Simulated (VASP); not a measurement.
# Be3Te2S (P-6m2) in VASP: relaxation of cell and atoms with PBE

Aim: the relaxation of cell and atoms of Be3Te2S with PBE.

All numbers are computed with VASP 6.6.1; they aren't measurements. Logs are shortened: lines on timing, memory, paths and dates and some standing lists are left out, and cuts for length are marked.

**1. The cell of the first run**

The structure is hexagonal, space group P-6m2 (No. 187). Conventional cell: a = 4.138 Å, b = 4.138 Å, c = 9.220 Å, α = 90.00°, β = 90.00°, γ = 120.00°. Within 3.4 Å of Be (site symmetry -6m2) lie 3 Be at 2.39 Å and 6 Te at 3.31 Å. Within 3.2 Å of Be (site symmetry -6m2) lie 3 S at 2.39 Å. Be (site symmetry -6m2) has 3 Be at 2.39 Å and 6 Te at 3.31 Å within 3.4 Å. Within 4.3 Å of Te (site symmetry 3m) lie 9 Be at 3.31 to 3.33 Å and 3 S at 3.33 Å and 6 Te at 4.14 Å. S (site symmetry -6m2) has 3 Be at 2.39 Å within 3.2 Å.

The cell was generated, and may not be a known phase.

**2. Relaxation of cell and atoms, PBE**

INCAR

```
SYSTEM = Be3Te2S
PREC = Accurate
ENCUT = 600
EDIFF = 1E-7
ISMEAR = 0
SIGMA = 0.15
LREAL = .FALSE.
LASPH = .TRUE.
NELM = 120
ALGO = Normal
ISIF = 3
LWAVE = .FALSE.
LCHARG = .FALSE.
GGA = PE
IBRION = 2
NSW = 36
EDIFFG = -0.08
GGA_COMPAT = .FALSE.
NELMIN = 4
```

KPOINTS

```
regular mesh
0
G
  3 3 2
  0 0 0
```

POSCAR

```
Be3Te2S
1.0
    4.1375724200      0.0000000000      0.0000000000
   -2.0687862100      3.5832428300      0.0000000000
    0.0000000000      0.0000000000      9.2201359600
Be Te S
3 2 1
Direct
    0.0000000000      0.0000000000      0.0000000000
    0.3333333300      0.6666666700      0.5000000000
    0.3333333300      0.6666666700      0.0000000000
    0.6666666700      0.3333333300      0.7522701000
    0.6666666700      0.3333333300      0.2477299000
    0.0000000000      0.0000000000      0.5000000000
```

Potentials or basis: VASP PAW PBE potentials, release 64 (Be, Te, S).

The run is started by

```sh
$ cat potpaw_PBE.64/Be/POTCAR potpaw_PBE.64/Te/POTCAR potpaw_PBE.64/S/POTCAR > POTCAR
$ mpirun -np 1 vasp_std > vasp.out
```

OUTCAR:

```text
SYSTEM = Be3Te2S
   PREC = Accurate
   ENCUT = 600
   EDIFF = 1E-7
   ISMEAR = 0
   LREAL = .FALSE.
   LASPH = .TRUE.
   NELM = 120
   ISIF = 3
   GGA = PE
   IBRION = 2
   NSW = 36
   EDIFFG = -0.08
   NELMIN = 4

 ion  position               nearest neighbor table
   1  0.000  0.000  0.000-
   2  0.333  0.667  0.500-   6 2.39   6 2.39   6 2.39
   3  0.333  0.667  0.000-
   4  0.667  0.333  0.752-
   5  0.667  0.333  0.248-
   6  0.000  0.000  0.500-   2 2.39   2 2.39   2 2.39

  LATTYP: Found a hexagonal cell.
 ALAT       =     4.1375724200
 C/A-ratio  =     2.2283926477

  Lattice vectors:

 A1 = (   4.1375724200,   0.0000000000,   0.0000000000)
 A2 = (  -2.0687862100,   3.5832428300,   0.0000000000)
 A3 = (   0.0000000000,   0.0000000000,   9.2201359600)

Analysis of symmetry for initial positions (statically):
=====================================================================
 Subroutine PRICEL returns:
 Original cell was already a primitive cell.

 Routine SETGRP: Setting up the symmetry group for a
 hexagonal supercell.

 Subroutine GETGRP returns: Found 12 space group operations
 (whereof 12 operations were pure point group operations)
 out of a pool of 24 trial point group operations.

The static configuration has the point symmetry D_3h.

Analysis of symmetry for dynamics (positions and initial velocities):
=====================================================================
 Subroutine PRICEL returns:
 Original cell was already a primitive cell.

 Routine SETGRP: Setting up the symmetry group for a
 hexagonal supercell.

 Subroutine GETGRP returns: Found 12 space group operations
 (whereof 12 operations were pure point group operations)
 out of a pool of 24 trial point group operations.

The dynamic configuration has the point symmetry D_3h.

 Subroutine INISYM returns: Found 12 space group operations
 (whereof 12 operations are pure point group operations),
 and found     1 'primitive' translations

----------------------------------------------------------------------------------------

                                     Primitive cell

  volume of cell :     136.6971

  direct lattice vectors                    reciprocal lattice vectors
     4.137572420  0.000000000  0.000000000     0.241687613  0.139538408  0.000000000
    -2.068786210  3.583242830  0.000000000     0.000000000  0.279076816  0.000000000
     0.000000000  0.000000000  9.220135960     0.000000000  0.000000000  0.108458271

  length of vectors
     4.137572420  4.137572424  9.220135960     0.279076816  0.279076816  0.108458271

  position of ions in fractional coordinates (direct lattice)
     0.000000000  0.000000000  0.000000000
     0.333333330  0.666666670  0.500000000
     0.333333330  0.666666670  0.000000000
     0.666666670  0.333333330  0.752270100
     0.666666670  0.333333330  0.247729900
     0.000000000  0.000000000  0.500000000

  ion indices of the primitive-cell ions
   primitive index   ion index
                 1           1
                 2           2
                 3           3
                 4           4
                 5           5
                 6           6

----------------------------------------------------------------------------------------

 KPOINTS: regular mesh

Automatic generation of k-mesh.
 Grid dimensions read from file:
 generate k-points for:    3    3    2

 Generating k-lattice:

  Cartesian coordinates                     Fractional coordinates (reciprocal lattice)
     0.080562538  0.046512803  0.000000000     0.333333333 -0.000000000  0.000000000
     0.000000000  0.093025605  0.000000000     0.000000000  0.333333333  0.000000000
     0.000000000  0.000000000  0.054229135     0.000000000  0.000000000  0.500000000

  Length of vectors
     0.093025605  0.093025605  0.054229135

  Shift w.r.t. Gamma in fractional coordinates (k-lattice)
     0.000000000  0.000000000  0.000000000

 Subroutine IBZKPT returns following result:
 ===========================================

 Found      6 irreducible k-points:

 Following reciprocal coordinates:
            Coordinates               Weight
  0.000000  0.000000  0.000000      1.000000
  0.333333  0.000000  0.000000      6.000000
  0.333333  0.333333  0.000000      2.000000
  0.000000  0.000000  0.500000      1.000000
  0.333333  0.000000  0.500000      6.000000
  0.333333  0.333333  0.500000      2.000000
   k-points           NKPTS =      6   k-points in BZ     NKDIM =      6   number of bands    NBANDS=     16
   number of dos      NEDOS =    301   number of ions     NIONS =      6
   total plane-waves  NPLWV = 103680
   dimension x,y,z NGX =    36 NGY =   36 NGZ =   80
   dimension x,y,z NGXF=    72 NGYF=   72 NGZF=  160
   ions per type =               3   2   1
   NGX,Y,Z   is equivalent  to a cutoff of  14.46, 14.46, 14.42 a.u.
   NGXF,Y,Z  is equivalent  to a cutoff of  28.93, 28.93, 28.85 a.u.
 SYSTEM =  Be3Te2S
   PREC   = accura    normal or accurate (medium, high low for compatibility)
   ISTART =      0    job   : 0-new  1-cont  2-samecut
   ICHARG =      2    charge: 1-file 2-atom 10-const
   ISPIN  =      1    spin polarized calculation?
   LNONCOLLINEAR =      F non collinear calculations
   LSORBIT =      F    spin-orbit coupling
   LASPH  =      T    aspherical Exc in radial PAW
   ENCUT  =  600.0 eV  44.10 Ry    6.64 a.u.   8.26  8.26 18.41*2*pi/ulx,y,z
   NELM   =    120;   NELMIN=  4; NELMDL= -5     # of ELM steps
   EDIFF  = 0.1E-06   stopping-criterion for ELM
   LREAL  =      F    real-space projection
   EDIFFG = -.8E-01   stopping-criterion for IOM
   NSW    =     36    number of steps for IOM
   IBRION =      2    ionic relax: 0-MD 1-quasi-New 2-CG
   NFREE  =      1    steps in history (QN), initial steepest desc. (CG)
   ISIF   =      3    stress and relaxation
   ISYM   =      2    0-nonsym 1-usesym 2-fastsym
   POTIM  = 0.5000    time-step for ionic-motion
   TEBEG  =    0.0;   TEEND  =   0.0 temperature during run
   PSTRESS=    0.0 pullay stress
   NELECT =      24.0000    total number of electrons
   NUPDOWN=      -1.0000    fix difference up-down
   EMIN   =  10.00;   EMAX   =-10.00  energy-range for DOS
   EFERMI =   0.00;   METHOD = LEGACY
   ISMEAR =     0;   SIGMA  =   0.15  broadening in eV -4-tet -1-fermi 0-gaus
   EFERMI_NEDOS =   21; number of points for ismear=-14 and -15
   IALGO  =     38    algorithm
   IMIX   =      4    mixing-type and parameters
     AMIX     =   0.40;   BMIX     =  1.00
     AMIX_MAG =   1.60;   BMIX_MAG =  1.00
  volume/ion in A,a.u.               =      22.78       153.75
  Fermi-wavevector in a.u.,A,eV,Ry     =   0.916696  1.732305 11.433415  0.840332
  Thomas-Fermi vector in A             =   2.041581
   LORBIT       =      0    0 simple, 1 ext, 2 COOP (PROOUT), +10 PAW based schemes
   GGA     = PE    functional components
   LHFCALC =     F    Hartree Fock is set to
   AEXX    =    0.0000 exact exchange contribution
   IVDW    =     0    specifies the selected vdW correction
   LEPSILON=     F    determine dielectric tensor
   LRPA    =     F    only Hartree local field effects (RPA)
 conjugate gradient relaxation of ions
 non-spin polarized calculation
 Gauss-broadening in eV      SIGMA  =   0.15
  energy-cutoff  :      600.00
  volume of cell :      136.70
 maximum number of plane-waves:      4584
 NGX is ok and might be reduce to    36

--------------------------------------- Ionic step        1  -------------------------------------------

 number of electron      24.0000001 magnetization

 Free energy of the ion-electron system (eV)
  ---------------------------------------------------
  ext. energy  EPLUGINS =         0.00000000
  ---------------------------------------------------
  free energy    TOTEN  =       -17.26935731 eV

  energy without entropy =      -17.15388478  energy(sigma->0) =      -17.21162104

------------------------ aborting loop because EDIFF is reached ----------------------------------------

  FORCE on cell =-STRESS in cart. coord.  units (eV):
  Direction    XX          YY          ZZ          XY          YZ          ZX
  --------------------------------------------------------------------------------------
  -------------------------------------------------------------------------------------
  Total       -8.2131200     -8.2131200     -7.8662672      0.0000000      0.0000000     -0.0000000
  in kB      -96.2630412    -96.2630415    -92.1977032      0.0000000      0.0000000     -0.0000000
  external PRESSURE =     -94.9079286 kB  Pullay stress =       0.0000000 kB
[... 101 lines left out ...]
  FREE ENERGIE OF THE ION-ELECTRON SYSTEM (eV)
  ---------------------------------------------------
  free  energy   TOTEN  =       -18.8715398155 eV

  energy  without entropy=      -18.8038042776  energy(sigma->0) =      -18.83767205

 E-fermi :   8.0449     XC(G=0): -10.2783

 val. band max:        8.0101854078   @ k =   0.3333   0.0000   0.0000
 cond. band min:       8.0640761309   @ k =   0.0000   0.0000   0.5000
 fundamental gap:      0.0538907231
 Fermi energy:         8.0448592574

 k-point     1 :       0.0000    0.0000    0.0000
  band No.  band energies     occupation
      1      -6.9723      2.00000
      2      -4.9292      2.00000
      3      -4.5796      2.00000
      4       2.2228      2.00000
      5       2.8476      2.00000
      6       4.5737      2.00000
[... 8 lines left out ...]
     15       9.4696      0.00000
     16      10.8153      0.00000
[... 78 lines left out ...]
  band No.  band energies     occupation
      1      -5.5001      2.00000
      2      -3.7567      2.00000
      3      -2.8627      2.00000
      4       1.2331      2.00000
      5       1.3080      2.00000
      6       1.4703      2.00000
[... 8 lines left out ...]
     15      11.4106      0.00000
     16      12.6633      0.00000

 E-fermi :   5.1268     XC(G=0):  -8.8125

 val. band max:        4.6990346228   @ k =   0.3333   0.3333   0.5000
 cond. band min:       5.1372900903   @ k =   0.3333   0.0000   0.0000
 fundamental gap:      0.4382554675
 Fermi energy:         5.1267760516

 k-point     1 :       0.0000    0.0000    0.0000
  band No.  band energies     occupation
      1      -8.6723      2.00000
      2      -8.4536      2.00000
      3      -7.2531      2.00000
      4      -1.1892      2.00000
      5       0.8674      2.00000
      6       2.2897      2.00000
[... 8 lines left out ...]
     15       6.7023      0.00000
     16       7.9674      0.00000
[... 78 lines left out ...]
  band No.  band energies     occupation
      1      -7.7862      2.00000
      2      -6.5084      2.00000
      3      -5.3012      2.00000
      4      -1.4030      2.00000
      5      -1.4014      2.00000
      6      -0.4659      2.00000
[... 8 lines left out ...]
     15       7.6684      0.00000
     16       8.5242      0.00000

[... ionic steps 4 to 20 ...]

--------------------------------------- Ionic step       21  -------------------------------------------

 number of electron      24.0000001 magnetization

------------------------ aborting loop because EDIFF is reached ----------------------------------------

  FORCE on cell =-STRESS in cart. coord.  units (eV):
  Direction    XX          YY          ZZ          XY          YZ          ZX
  --------------------------------------------------------------------------------------
  -------------------------------------------------------------------------------------
  Total        0.3372206      0.3372206     -0.2918930      0.0000000     -0.0000000      0.0000000
  in kB        4.0528200      4.0528200     -3.5080590      0.0000000     -0.0000000      0.0000000
  external PRESSURE =       1.5325270 kB  Pullay stress =       0.0000000 kB
[... 65 lines left out ...]
  energy  without entropy=      -20.4716962930  energy(sigma->0) =      -20.49694841

--------------------------------------- Ionic step       23  -------------------------------------------

 number of electron      24.0000000 magnetization

 Free energy of the ion-electron system (eV)
  ---------------------------------------------------
  ext. energy  EPLUGINS =         0.00000000
  ---------------------------------------------------
  free energy    TOTEN  =       -20.52601887 eV

  energy without entropy =      -20.47557839  energy(sigma->0) =      -20.50079863

 E-fermi :   4.7709     XC(G=0):  -8.5796

 val. band max:        4.3019102086   @ k =   0.3333   0.0000   0.5000
 cond. band min:       4.7935552776   @ k =   0.3333   0.0000   0.0000
 fundamental gap:      0.4916450689
 Fermi energy:         4.7709178206

 k-point     1 :       0.0000    0.0000    0.0000
  band No.  band energies     occupation
      1      -9.0474      2.00000
      2      -8.8365      2.00000
      3      -7.6664      2.00000
      4      -1.6214      2.00000
      5       0.6110      2.00000
      6       1.9343      2.00000
[... 8 lines left out ...]
     15       6.3508      0.00000
     16       7.6805      0.00000
[... 126 lines left out ...]
  FREE ENERGIE OF THE ION-ELECTRON SYSTEM (eV)
  ---------------------------------------------------
  free  energy   TOTEN  =       -20.5260188660 eV

  energy  without entropy=      -20.4755783870  energy(sigma->0) =      -20.50079863

 reached required accuracy - stopping structural energy minimisation
```

Wall time 8.9 min (1 thread of Intel Xeon (Emerald Rapids), shared host); peak memory 0.33 GiB.

Results:

```yaml
Free_energy: -20.5260 eV
Relaxed_volume: 22.27 Å³/atom
Relaxed_cell: a = 3.674 Å, b = 3.674 Å, c = 11.429 Å, α = 90.00°, β = 90.00°, γ = 120.00°
Space_group_after_relaxing_to_0.1_Å: P-6m2 (No. 187)
Energy_gained_by_relaxing: 542.8 meV/atom
Ionic_steps: 23
Pressure_after_relaxing: 0.4 GPa
Band_gap_on_the_k_mesh: zero (bands 12 and 13 overlap by 0.29 eV)
```

Step by step:
| step | energy change (eV) | largest force (eV/Å) | pressure (GPa) | volume (Å³) |
| --- | --- | --- | --- | --- |
| 1 | 0.0000 | 1.5713 | -9.49 | 136.70 |
| 2 | -1.3983 | 2.1297 | -3.61 | 111.70 |
| 3 | -1.6022 | 2.1542 | 2.42 | 101.14 |
| 4 | -2.0652 | 1.2581 | 4.58 | 99.00 |
| 5 | -2.1226 | 0.5111 | 5.83 | 98.06 |
| 6 | -2.4238 | 0.0805 | 0.28 | 107.45 |
| 7 | -2.4505 | 0.1043 | -1.91 | 112.61 |
| 8 | -2.7777 | 0.0484 | -1.96 | 116.03 |
| 9 | -3.1369 | 0.4110 | 0.09 | 124.07 |
| 10 | -3.1414 | 0.5577 | -0.09 | 123.56 |
| 11 | -3.0860 | 0.2615 | -1.22 | 120.14 |
| 12 | -3.1517 | 0.6111 | -0.24 | 122.93 |
| 13 | -3.1447 | 0.4922 | -0.68 | 121.84 |
| 14 | -3.1523 | 0.5824 | -0.40 | 122.53 |
| 15 | -3.1921 | 0.1775 | 0.99 | 122.55 |
| 16 | -3.1954 | 0.0212 | 1.52 | 122.56 |
| 17 | -3.2223 | 0.1178 | 0.64 | 126.78 |
| 18 | -3.2246 | 0.1983 | 0.29 | 128.56 |
| 19 | -3.2426 | 0.0950 | -0.52 | 132.35 |
| 20 | -3.2434 | 0.1784 | -0.74 | 133.47 |
| 21 | -3.2528 | 0.1823 | 0.15 | 133.31 |
| 22 | -3.2528 | 0.1820 | 0.10 | 133.32 |
| 23 | -3.2567 | 0.0018 | 0.37 | 133.63 |

Final structure:
```xyz
6
Lattice="3.6743 0.0000 0.0000 -1.8372 3.1821 0.0000 0.0000 0.0000 11.4290" Properties=species:S:1:pos:R:3 pbc="T T T"
Be   -1.8372    3.1821    0.0000
Be    0.0000    2.1214    5.7145
Be    0.0000    2.1214   11.4290
Te    1.8372    1.0607    9.6818
Te    1.8372    1.0607    1.7472
S     0.0000    0.0000    5.7145
```

Caveat: the k points lie up to 0.66 Å⁻¹ apart in the final cell; semilocal functionals underestimate gaps, and a narrow one can read as zero; a cell axis changed by over 15 % at a fixed basis, so the end point is rough; spin-orbit coupling is left out, which moves the levels of the heavy elements; this functional lacks dispersion, which binds layers or chains, so the pressure and a relaxed spacing across them are unreliable.

The gap in the log of VASP goes by the Fermi energy; the results here count the filled bands.